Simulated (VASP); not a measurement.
CdSe: single point with r2SCAN

Crystal: CdSe.

```
CELL_PARAMETERS angstrom
4.29689 0.00000 0.00000
-2.14844 3.72121 0.00000
0.00000 0.00000 7.00463
ATOMIC_POSITIONS crystal
Cd 0.33333 0.66667 0.00451
Cd 0.66667 0.33333 0.50451
Se 0.33333 0.66667 0.38049
Se 0.66667 0.33333 0.88049
```

```json
{"Program": "VASP 6.6.1", "Task": "single point", "Functional": "r2SCAN", "Potentials or basis": "VASP PAW PBE potentials, release 64 (Cd, Se)", "Cutoff": "520 eV", "k mesh": "6 × 6 × 4", "Occupations": "gaussian, width 0.02 eV", "Spin": "no spin polarisation", "Dipole correction": "no", "Further INCAR settings": "ALGO = Normal; EDIFF = 1e-06; NBANDS = 26"}
```

- Pressure: 2.0 GPa
- Largest force: 0.004 eV/Å
- Band gap on the k mesh: 1.17 eV

Forces on the atoms (eV/Å):
```
Cd   0.000  0.000  0.004
Cd   0.000  0.000  0.004
Se   0.000  0.000 -0.004
Se   0.000  0.000 -0.004
```

Levels at points of the mesh, in eV from the valence-band top:
| k point | band 14 | band 15 | band 16 | band 17 | band 18 | band 19 | band 20 | band 21 | band 22 | band 23 |
| --- | --- | --- | --- | --- | --- | --- | --- | --- | --- | --- |
| (0.00, 0.00, 0.00) | -0.78 | -0.78 | -0.05 | 0.00 | 0.00 | 1.17 | 2.67 | 6.38 | 6.38 | 6.69 |
| (0.50, 0.00, 0.00) | -3.66 | -2.72 | -1.91 | -1.36 | -0.77 | 3.70 | 3.70 | 5.09 | 6.67 | 6.94 |
| (0.00, 0.00, 0.50) | -2.64 | -0.41 | -0.41 | -0.41 | -0.41 | 2.85 | 2.85 | 6.32 | 6.32 | 6.77 |
| (0.50, 0.00, 0.50) | -4.26 | -1.39 | -1.39 | -1.38 | -1.38 | 3.35 | 3.35 | 5.28 | 5.28 | 8.23 |

Wall time 90 s on 1 thread of Intel(R) Xeon(R) 6975P-C (Granite Rapids), with other jobs on the host, peak memory 0.26 GiB.

Caveat: the PAW data sets were made with another functional, which shifts forces and pressure a little.
